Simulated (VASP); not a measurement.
# Tl (Fd-3m) in VASP: notebook, part 2 of 2

VASP 6.6.1.

### Step 3. Single point, PBE

This run uses another cell than the first one, of 44.93 Å³/atom.

Input file INCAR:

```
SYSTEM = Tl
ALGO = Fast
EDIFF = 1E-7
ENCUT = 520
GGA = PE
ISIF = 2
ISMEAR = 0
LASPH = .True.
LCHARG = .False.
LREAL = .False.
LWAVE = .False.
NBANDS = 20
NELM = 60
PREC = Accurate
SIGMA = 0.1
```

Input file KPOINTS:

```
k-points
0
Gamma
  14 14 14
  0 0 0
```

Input file POSCAR:

```
Tl
1.0
    0.0000000000      3.5551535272      3.5551535272
    3.5551535272      0.0000000000      3.5551535272
    3.5551535272      3.5551535272      0.0000000000
Tl
2
Direct
    0.0000000000      0.0000000000      0.0000000000
    0.2500000000      0.2500000000      0.2500000000
```

Potentials or basis: VASP PAW PBE potentials, release 64 (Tl_d).

On the command line:

```bash
cat potpaw_PBE.64/Tl_d/POTCAR > POTCAR
mpirun -np 1 vasp_std > vasp.out
```

OUTCAR:

```text
SYSTEM = Tl
   EDIFF = 1E-7
   ENCUT = 520
   GGA = PE
   ISIF = 2
   ISMEAR = 0
   LASPH = .True.
   LREAL = .False.
   NELM = 60
   PREC = Accurate

 ion  position               nearest neighbor table
   1  0.000  0.000  0.000-   2 3.08   2 3.08   2 3.08   2 3.08
   2  0.250  0.250  0.250-   1 3.08   1 3.08   1 3.08   1 3.08

  LATTYP: Found a face centered cubic cell.
 ALAT       =     7.1103070544

  Lattice vectors:

 A1 = (   0.0000000000,   3.5551535272,   3.5551535272)
 A2 = (   3.5551535272,   0.0000000000,   3.5551535272)
 A3 = (   3.5551535272,   3.5551535272,   0.0000000000)

Analysis of symmetry for initial positions (statically):
=====================================================================
 Subroutine PRICEL returns:
 Original cell was already a primitive cell.

 Routine SETGRP: Setting up the symmetry group for a
 face centered cubic supercell.

 Subroutine GETGRP returns: Found 48 space group operations
 (whereof 24 operations were pure point group operations)
 out of a pool of 48 trial point group operations.

The static configuration has the point symmetry T_d .
 The point group associated with its full space group is O_h .

Analysis of symmetry for dynamics (positions and initial velocities):
=====================================================================
 Subroutine PRICEL returns:
 Original cell was already a primitive cell.

 Routine SETGRP: Setting up the symmetry group for a
 face centered cubic supercell.

 Subroutine GETGRP returns: Found 48 space group operations
 (whereof 24 operations were pure point group operations)
 out of a pool of 48 trial point group operations.

The dynamic configuration has the point symmetry T_d .
 The point group associated with its full space group is O_h .

 Subroutine INISYM returns: Found 48 space group operations
 (whereof 24 operations are pure point group operations),
 and found     1 'primitive' translations

----------------------------------------------------------------------------------------

                                     Primitive cell

  volume of cell :      89.8680

  direct lattice vectors                    reciprocal lattice vectors
     0.000000000  3.555153527  3.555153527    -0.140640902  0.140640902  0.140640902
     3.555153527  0.000000000  3.555153527     0.140640902 -0.140640902  0.140640902
     3.555153527  3.555153527  0.000000000     0.140640902  0.140640902 -0.140640902

  length of vectors
     5.027746334  5.027746334  5.027746334     0.243597188  0.243597188  0.243597188

  position of ions in fractional coordinates (direct lattice)
     0.000000000  0.000000000  0.000000000
     0.250000000  0.250000000  0.250000000

  ion indices of the primitive-cell ions
   primitive index   ion index
                 1           1
                 2           2

----------------------------------------------------------------------------------------

 KPOINTS: k-points

Automatic generation of k-mesh.
 Grid dimensions read from file:
 generate k-points for:   14   14   14

 Generating k-lattice:

  Cartesian coordinates                     Fractional coordinates (reciprocal lattice)
    -0.010045779  0.010045779  0.010045779     0.071428571  0.000000000  0.000000000
     0.010045779 -0.010045779  0.010045779     0.000000000  0.071428571  0.000000000
     0.010045779  0.010045779 -0.010045779     0.000000000  0.000000000  0.071428571

  Length of vectors
     0.017399799  0.017399799  0.017399799

  Shift w.r.t. Gamma in fractional coordinates (k-lattice)
     0.000000000  0.000000000  0.000000000

 Subroutine IBZKPT returns following result:
 ===========================================

 Found    104 irreducible k-points:

 Following reciprocal coordinates:
            Coordinates               Weight
  0.000000  0.000000  0.000000      1.000000
  0.071429  0.000000  0.000000      8.000000
  0.142857  0.000000  0.000000      8.000000
  0.214286  0.000000  0.000000      8.000000
  0.285714  0.000000  0.000000      8.000000
  0.357143  0.000000  0.000000      8.000000
[... 16 lines left out ...]
  0.214286  0.142857  0.000000     24.000000
  0.285714  0.142857  0.000000     24.000000
 [... further k-points ...]
   k-points           NKPTS =    104   k-points in BZ     NKDIM =    104   number of bands    NBANDS=     20
   number of dos      NEDOS =    301   number of ions     NIONS =      2
   total plane-waves  NPLWV =  64000
   dimension x,y,z NGX =    40 NGY =   40 NGZ =   40
   dimension x,y,z NGXF=    80 NGYF=   80 NGZF=   80
   ions per type =               2
   NGX,Y,Z   is equivalent  to a cutoff of  13.23, 13.23, 13.23 a.u.
   NGXF,Y,Z  is equivalent  to a cutoff of  26.45, 26.45, 26.45 a.u.
 SYSTEM =  Tl
   PREC   = accura    normal or accurate (medium, high low for compatibility)
   ISTART =      0    job   : 0-new  1-cont  2-samecut
   ICHARG =      2    charge: 1-file 2-atom 10-const
   ISPIN  =      1    spin polarized calculation?
   LNONCOLLINEAR =      F non collinear calculations
   LSORBIT =      F    spin-orbit coupling
   LASPH  =      T    aspherical Exc in radial PAW
   ENCUT  =  520.0 eV  38.22 Ry    6.18 a.u.   9.35  9.35  9.35*2*pi/ulx,y,z
   NELM   =     60;   NELMIN=  2; NELMDL= -5     # of ELM steps
   EDIFF  = 0.1E-06   stopping-criterion for ELM
   LREAL  =      F    real-space projection
   EDIFFG = 0.1E-05   stopping-criterion for IOM
   NSW    =      0    number of steps for IOM
   IBRION =     -1    ionic relax: 0-MD 1-quasi-New 2-CG
   NFREE  =      0    steps in history (QN), initial steepest desc. (CG)
   ISIF   =      2    stress and relaxation
   ISYM   =      2    0-nonsym 1-usesym 2-fastsym
   POTIM  = 0.5000    time-step for ionic-motion
   TEBEG  =    0.0;   TEEND  =   0.0 temperature during run
   PSTRESS=    0.0 pullay stress
   NELECT =      26.0000    total number of electrons
   NUPDOWN=      -1.0000    fix difference up-down
   EMIN   =  10.00;   EMAX   =-10.00  energy-range for DOS
   EFERMI =   0.00;   METHOD = LEGACY
   ISMEAR =     0;   SIGMA  =   0.10  broadening in eV -4-tet -1-fermi 0-gaus
   EFERMI_NEDOS =   21; number of points for ismear=-14 and -15
   IALGO  =     68    algorithm
   IMIX   =      4    mixing-type and parameters
     AMIX     =   0.40;   BMIX     =  1.00
     AMIX_MAG =   1.60;   BMIX_MAG =  1.00
  volume/ion in A,a.u.               =      44.93       303.23
  Fermi-wavevector in a.u.,A,eV,Ry     =   1.082757  2.046114 15.950957  1.172362
  Thomas-Fermi vector in A             =   2.218806
   LORBIT       =      0    0 simple, 1 ext, 2 COOP (PROOUT), +10 PAW based schemes
   GGA     = PE    functional components
   LHFCALC =     F    Hartree Fock is set to
   AEXX    =    0.0000 exact exchange contribution
   IVDW    =     0    specifies the selected vdW correction
   LEPSILON=     F    determine dielectric tensor
   LRPA    =     F    only Hartree local field effects (RPA)
 non-spin polarized calculation
 RMM-DIIS sequential band-by-band and
 Gauss-broadening in eV      SIGMA  =   0.10
  energy-cutoff  :      520.00
  volume of cell :       89.87
 maximum number of plane-waves:      2452
 NGX is ok and might be reduce to    40

 number of electron      26.0000002 magnetization

 Free energy of the ion-electron system (eV)
  ---------------------------------------------------
  ext. energy  EPLUGINS =         0.00000000
  ---------------------------------------------------
  free energy    TOTEN  =        -3.70955519 eV

  energy without entropy =       -3.70072007  energy(sigma->0) =       -3.70513763

 E-fermi :   2.7339     XC(G=0):  -7.8437

 val. band max:        2.7299305785   @ k =   0.5000   0.3571   0.1429
 cond. band min:       2.7593532784   @ k =   0.3571   0.2143   0.0714
 fundamental gap:      0.0294226999
 Fermi energy:         2.7338804112

 k-point     1 :       0.0000    0.0000    0.0000
  band No.  band energies     occupation
      1      -9.0971      2.00000
      2      -9.0971      2.00000
      3      -9.0971      2.00000
      4      -9.0258      2.00000
      5      -9.0258      2.00000
      6      -8.5255      2.00000
[... 12 lines left out ...]
     19       7.5270      0.00000
     20      11.2026      0.00000
[... 507 lines left out ...]
 k-point    24 :       0.2857    0.1429    0.0000
  band No.  band energies     occupation
      1      -9.1565      2.00000
      2      -9.1323      2.00000
      3      -9.0988      2.00000
      4      -8.9571      2.00000
      5      -8.9011      2.00000
      6      -8.6940      2.00000
[... 12 lines left out ...]
     19       9.5903      0.00000
     20      10.4211      0.00000

 [... further k-points ...]

------------------------ aborting loop because EDIFF is reached ----------------------------------------

  FORCE on cell =-STRESS in cart. coord.  units (eV):
  Direction    XX          YY          ZZ          XY          YZ          ZX
  --------------------------------------------------------------------------------------
  -------------------------------------------------------------------------------------
  Total       -0.0162756     -0.0162756     -0.0162756      0.0000000      0.0000000     -0.0000000
  in kB       -0.2901629     -0.2901629     -0.2901629      0.0000000      0.0000000     -0.0000000
  external PRESSURE =      -0.2901629 kB  Pullay stress =       0.0000000 kB

 VOLUME and BASIS-vectors are now :
 -----------------------------------------------------------------------------
  energy-cutoff  :      520.00
  volume of cell :       89.87
      direct lattice vectors                 reciprocal lattice vectors
     0.000000000  3.555153527  3.555153527    -0.140640902  0.140640902  0.140640902
     3.555153527  0.000000000  3.555153527     0.140640902 -0.140640902  0.140640902
     3.555153527  3.555153527  0.000000000     0.140640902  0.140640902 -0.140640902

 POSITION                                       TOTAL-FORCE (eV/Angst)
 -----------------------------------------------------------------------------------
      0.00000      0.00000      0.00000         0.000000      0.000000      0.000000
      1.77758      1.77758      1.77758        -0.000000     -0.000000     -0.000000
 -----------------------------------------------------------------------------------
    total drift:                               -0.000000      0.000000      0.000000

  FREE ENERGIE OF THE ION-ELECTRON SYSTEM (eV)
  ---------------------------------------------------
  free  energy   TOTEN  =        -3.7095551914 eV

  energy  without entropy=       -3.7007200726  energy(sigma->0) =       -3.70513763
```

OSZICAR:

```text
N       E                     dE             d eps       ncg     rms          rms(c)
DAV:   1     0.122365274169E+03    0.12237E+03   -0.13124E+04  4256   0.113E+03
DAV:   2    -0.143920303918E+01   -0.12380E+03   -0.12179E+03  4508   0.253E+02
DAV:   3    -0.370697040306E+01   -0.22678E+01   -0.22550E+01  4804   0.311E+01
DAV:   4    -0.372902134192E+01   -0.22051E-01   -0.22047E-01  4476   0.313E+00
DAV:   5    -0.372960903132E+01   -0.58769E-03   -0.58768E-03  4804   0.473E-01    0.220E+00
RMM:   6    -0.371028950327E+01    0.19320E-01   -0.40800E-02  4174   0.139E+00    0.152E+00
RMM:   7    -0.370942608937E+01    0.86341E-03   -0.26341E-02  4329   0.123E+00    0.582E-01
RMM:   8    -0.370951784306E+01   -0.91754E-04   -0.39135E-03  4411   0.403E-01    0.718E-02
RMM:   9    -0.370952252833E+01   -0.46853E-05   -0.36215E-04  4686   0.137E-01    0.243E-02
RMM:  10    -0.370955589510E+01   -0.33367E-04   -0.99384E-05  4656   0.702E-02    0.215E-02
RMM:  11    -0.370955491755E+01    0.97755E-06   -0.27080E-05  4780   0.368E-02    0.230E-03
RMM:  12    -0.370955554630E+01   -0.62874E-06   -0.39384E-06  4728   0.147E-02    0.327E-03
RMM:  13    -0.370955522234E+01    0.32396E-06   -0.11823E-06  4742   0.693E-03    0.458E-04
RMM:  14    -0.370955519144E+01    0.30901E-07   -0.18658E-07  3316   0.284E-03
   1 F= -.37095552E+01 E0= -.37051376E+01  d E =-.883512E-02
```

Wall time 73 s (1 thread of Intel Xeon 6975P-C (Granite Rapids), shared host); peak memory 0.33 GiB.

Results:

```
Free energy            : -3.7096 eV
Pressure               : 0.0 GPa
Band gap on the k mesh : zero (bands 13 and 14 overlap by 2.96 eV)
```

Levels at points of the mesh, in eV from the Fermi level:
```
           k point  band 9  band 10  band 11  band 12  band 13  band 14  band 15  band 16  band 17  band 18
(0.00, 0.00, 0.00)  -11.20   -11.20    -8.60    -1.48     2.16     2.16     2.16     3.82     3.82     3.82
(0.50, 0.00, 0.00)  -11.15   -11.15    -7.19    -4.75     0.66     0.97     0.97     4.81     4.81     5.98
(0.50, 0.50, 0.00)  -11.11   -11.11    -5.95    -5.95    -0.31    -0.31     2.16     2.16     8.48     8.48
```

Caveat: spin-orbit coupling is left out, which moves the levels of the heavy elements.

The gap in the log of VASP goes by the Fermi energy; the results here count the filled bands.